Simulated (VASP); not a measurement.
A run of VASP 6.6.1:

Contents of POSCAR:

```
Zn
1.0
    0.0000000000      1.9641137612      1.9641137612
    1.9641137612      0.0000000000      1.9641137612
    1.9641137612      1.9641137612      0.0000000000
Zn
1
Direct
    0.0000000000      0.0000000000      0.0000000000
```

Contents of INCAR.step1:

```
SYSTEM = Zn
ALGO     = Normal         ! electronic algorithm
EDIFF    = 1E-6           ! SCF threshold, eV
ENCUT    = 400            ! plane-wave cutoff, eV
GGA      = PE             ! functional
GGA_COMPAT= .False.      
ISIF     = 2              ! what is computed and relaxed
ISMEAR   = 0              ! smearing method
LASPH    = .True.         ! aspherical terms in the spheres
LCHARG   = .True.         ! write CHGCAR
LORBIT   = 11             ! projections on sites
LREAL    = .False.        ! projectors in reciprocal space
LWAVE    = .False.        ! write WAVECAR
NBANDS   = 12             ! bands
NEDOS    = 2001           ! points of the DOS
NELM     = 120            ! most SCF steps
PREC     = Accurate       ! precision mode
SIGMA    = 0.05           ! smearing width, eV
```

File KPOINTS.step1:

```
k-points
0
Gamma
  18 18 18
  0 0 0
```

The input INCAR.step2:

```
SYSTEM = Zn
ALGO     = Normal         ! electronic algorithm
EDIFF    = 1E-6           ! SCF threshold, eV
ENCUT    = 400            ! plane-wave cutoff, eV
GGA      = PE             ! functional
GGA_COMPAT= .False.      
ICHARG   = 11             ! starting density
ISIF     = 2              ! what is computed and relaxed
ISMEAR   = -5             ! smearing method
LASPH    = .True.         ! aspherical terms in the spheres
LCHARG   = .False.        ! write CHGCAR
LORBIT   = 10             ! projections on sites
LREAL    = .False.        ! projectors in reciprocal space
LWAVE    = .False.        ! write WAVECAR
NBANDS   = 12             ! bands
NEDOS    = 2001           ! points of the DOS
NELM     = 120            ! most SCF steps
PREC     = Accurate       ! precision mode
SIGMA    = 0.05           ! smearing width, eV
```

KPOINTS.step2

```
k-points
0
Gamma
  27 27 27
  0 0 0
```

Potentials or basis: VASP PAW PBE potentials, release 64 (Zn).

Command:

```bash
$ cat potpaw_PBE.64/Zn/POTCAR > POTCAR
$ cp INCAR.step1 INCAR
$ cp KPOINTS.step1 KPOINTS
$ mpirun -np 1 vasp_std > vasp.out
$ cp INCAR.step2 INCAR
$ cp KPOINTS.step2 KPOINTS
$ mpirun -np 1 vasp_std > vasp.out
```

Hardware: 1 thread of Intel Xeon 8481C, with other jobs on the host.

Question: Estimate the wall time of this run.

Answer: It took 41 s on 1 thread of Intel Xeon 8481C (shared host), peak memory 0.18 GiB. Counts: k points 560.
